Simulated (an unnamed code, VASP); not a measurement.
Zn3O: VASP beside the unnamed code

INCAR

```
PREC = Accurate
ENCUT = 600
EDIFF = 1E-6
ISMEAR = 0
SIGMA = 0.1
LREAL = F
LASPH = T
NELM = 200
ALGO = Normal
ISIF = 2
LWAVE = F
LCHARG = T
ISPIN = 2
MAGMOM = 0 0 0 1
LORBIT = 11
GGA = PE
LELF = T
LVHAR = T
NBANDS = 33
GGA_COMPAT = F
```

Contents of KPOINTS:

```
regular mesh
0
Gamma
  6 6 6
```

Contents of POSCAR:

```
Zn3O
1.0
    3.6360520056      0.0000000000      0.0000000000
    0.0000000000      3.6360520056      0.0000000000
    0.0000000000      0.0000000000      3.5986784659
Zn O
3 1
Direct
    0.0000000000      0.5000000000      0.5000000000
    0.5000000000      0.0000000000      0.5000000000
    0.5000000000      0.5000000000      0.0000000000
    0.0000000000      0.0000000000      0.0000000000
```

Input for the unnamed code:

```yaml
crystal:
  lattice:
    - [3.6360520056, 0.0, 0.0]
    - [0.0, 3.6360520056, 0.0]
    - [0.0, 0.0, 3.5986784659]
  atoms:
    - { symbol: Zn, position: [0.0, 0.5, 0.5] }
    - { symbol: Zn, position: [0.5, 0.0, 0.5] }
    - { symbol: Zn, position: [0.5, 0.5, 0.0] }
    - { symbol: O, position: [0.0, 0.0, 0.0], spin: 1.0 }
basis:
  ecutwfc: 420
kpoints:
  mp_grid: { grid: [6, 6, 6] }
hamiltonian:
  xc: pbe
scf:
  occupations: { method: gaussian, width: 0.1 }
  lower_state_search: "off"
output:
  forces: true
  stress: true
  eigenvalues: true
  populations: true
magnetization:
  spin_polarized: true
```

Alike in both runs: task single point; functional PBE; k mesh 6 × 6 × 6; occupations gaussian, width 0.1 eV; collinear spin.

|  | VASP | unnamed code |
| --- | --- | --- |
| version | VASP 6.6.1 | unnamed code |
| potentials or method | VASP PAW PBE potentials, release 64 (Zn, O) | scalar-relativistic, plane waves, PAW |
| plane-wave cutoff (eV) | 600 | 420 |
| valence electrons in the cell | 42 | 42 |

|  | VASP | unnamed code | unnamed code less VASP |
| --- | --- | --- | --- |
| gap on the k mesh at the Fermi level (eV) | none | none | - |
| pressure (GPa) | 14.7 | 14.4 | -0.29 |
| traceless stress, the component that is largest in VASP (GPa) | -0.13 | -0.14 | -0.010 |
| net moment per atom (μB) | 0.00 | 0.00 | 0.000 |

A gap of «none» marks a metal or a gap that the smearing closes. With one functional, cell and mesh, what is left measures potentials, basis and numerics. The unnamed code's warnings: seeded moment not kept.

Run times:

|  | VASP | unnamed code |
| --- | --- | --- |
| wall time | not given | 19 s |
| run on | 1 core | 1 thread |
| processor | virtual AMD Turin | Intel Xeon Platinum 8259CL (Skylake/Cascade Lake) |
| launch command | `mpirun -np 1 vasp_std > vasp.out` | `dft run input.yaml --threads 1 --pin off --max-ram 2560MiB --backend cpu --events-out ev --progress --plain --runs-dir out` |

Each run was timed once on a host shared with other jobs, which can slow it. A run may also have computed things that aren't shown. The unnamed code was a development build. These times show the scale of the cost.
